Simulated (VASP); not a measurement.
Wanted: the native input for a VASP 6.6.1 run.

* Task: single point
* Functional: r2SCAN
* Potentials or basis: VASP PAW PBE potentials, release 64 (Hg, Mn_pv)
* Cutoff: 440 eV
* k mesh: 5 × 5 × 1, shifted
* Occupations: fermi-dirac, width 0.1 eV
* Spin: collinear spin, ferrimagnetic start
* Starting moments: [0.6, -2.58] μB
* Dipole correction: no
* Further INCAR settings: ALGO = Normal; EDIFF = 1e-06; NBANDS = 24

MnHg, a slab with vacuum:

```
Hg Mn
1.0
     3.31753    0.00000    0.00000
    -0.04183    3.35231    0.00000
     0.00000    0.00000   15.37095
Hg Mn
1 1
Direct
  0.00902 0.94964 0.14700
  0.49523 0.56145 0.05765
```

The input as run:

POSCAR

```
MnHg
1.0
    3.3175330000      0.0000000000      0.0000000000
   -0.0418290000      3.3523120000      0.0000000000
    0.0000000000      0.0000000000     15.3709450000
Hg Mn
1 1
Direct
    0.0090220000      0.9496380000      0.1470030000
    0.4952280000      0.5614540000      0.0576480000
```

INCAR.step1

```
PREC = Accurate
ENCUT = 440
ISMEAR = -1
SIGMA = 0.1
LREAL = False
LASPH = True
NELM = 200
ISPIN = 2
MAGMOM = 0.6 -2.58
LMAXMIX = 4
NBANDS = 24
GGA = PE
ALGO = Normal
EDIFF = 1E-5
LWAVE = True
LCHARG = False
GGA_COMPAT = False
NELMDL = -8
```

INCAR.step2

```
PREC = Accurate
ENCUT = 440
EDIFF = 1E-6
ISMEAR = -1
SIGMA = 0.1
LREAL = False
LASPH = True
NELM = 200
ALGO = Normal
ISIF = 2
LWAVE = False
LCHARG = False
ISPIN = 2
MAGMOM = 0.6 -2.58
LORBIT = 11
LMAXMIX = 4
METAGGA = R2SCAN
LMIXTAU = True
NBANDS = 24
ISTART = 1
GGA_COMPAT = False
```

KPOINTS

```
Automatic mesh
0
Gamma
  5 5 1
  0 0.5 0
```

Potentials or basis: VASP PAW PBE potentials, release 64 (Hg, Mn_pv).

Run with:

```console
$ cat potpaw_PBE.64/Hg/POTCAR potpaw_PBE.64/Mn_pv/POTCAR > POTCAR
$ cp INCAR.step1 INCAR
$ mpirun -np 1 vasp_std > vasp.out
$ cp INCAR.step2 INCAR
$ mpirun -np 1 vasp_std > vasp.out
```

It gave:

```json
{
  "Largest force": "1.749 eV/Å",
  "Net moment": "-4.59 μB per cell",
  "Site moments": "Hg +0.01; Mn -4.30 μB",
  "Valence electrons inside the program's atomic spheres": "Hg 10.59; Mn 11.38"
}
```

Caveat: the k points lie up to 0.38 Å⁻¹ apart; the PAW data sets were made with another functional, which shifts forces and pressure a little.

It took 10 min on 1 thread of Intel Xeon 8259CL, on a shared host, peak memory 0.34 GiB.
